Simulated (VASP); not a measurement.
Input of a VASP 6.6.1 run:

File INCAR:

```
SYSTEM = SnO2
  PREC = Accurate
  ENCUT = 600
  EDIFF = 1E-6
  ISMEAR = 0
  SIGMA = 0.05
  LREAL = .False.
  LASPH = .True.
  NELM = 120
  ALGO = Normal
  ISIF = 2
  LWAVE = .False.
  LCHARG = .False.
  NBANDS = 35
  GGA_COMPAT = .False.
```

File KPOINTS:

```
regular mesh
0
Gamma
  18 18 3
  0 0 0
```

Contents of POSCAR:

```
SnO2
1.0
    3.1699696622      0.0000000000      0.0000000000
   -1.5849848311      2.7452742567      0.0000000000
    0.0000000000      0.0000000000     10.4142335761
Sn O
2 4
Direct
    0.0000000000      0.0000000000      0.5000000000
    0.0000000000      0.0000000000      0.0000000000
    0.6666666667      0.3333333333      0.4048060823
    0.6666666667      0.3333333333      0.0951939177
    0.3333333333      0.6666666667      0.5951939177
    0.3333333333      0.6666666667      0.9048060823
```

Potentials or basis: VASP PAW LDA potentials, release 64 (Sn_d, O).

Run with:

```bash
$ cat potpaw_LDA.64/Sn_d/POTCAR potpaw_LDA.64/O/POTCAR > POTCAR
$ mpirun -np 1 vasp_std > vasp.out
```

Task: What does it give for the band gap on the k mesh?

Result: 2.26 eV (least direct gap 2.77 eV).

Task: Predict the pressure.

Result: 0.7 GPa.

Task: What does it give for the largest force?

Result: 0.067 eV/Å.

Forces on the atoms (eV/Å):
```
Sn   0.000  0.000  0.000
Sn   0.000  0.000  0.000
O    0.000  0.000 -0.067
O    0.000  0.000  0.067
O    0.000  0.000  0.067
O    0.000  0.000 -0.067
```

Caveat: spin-orbit coupling is left out, which moves the levels of the heavy elements. A k mesh can miss the band edges.

Time and hardware: the LDA single point behind this (6 atoms in its input) needed 9.7 min (wall time) on one MPI rank of Intel Xeon 8259CL. The host was shared with other jobs, which can slow a run.
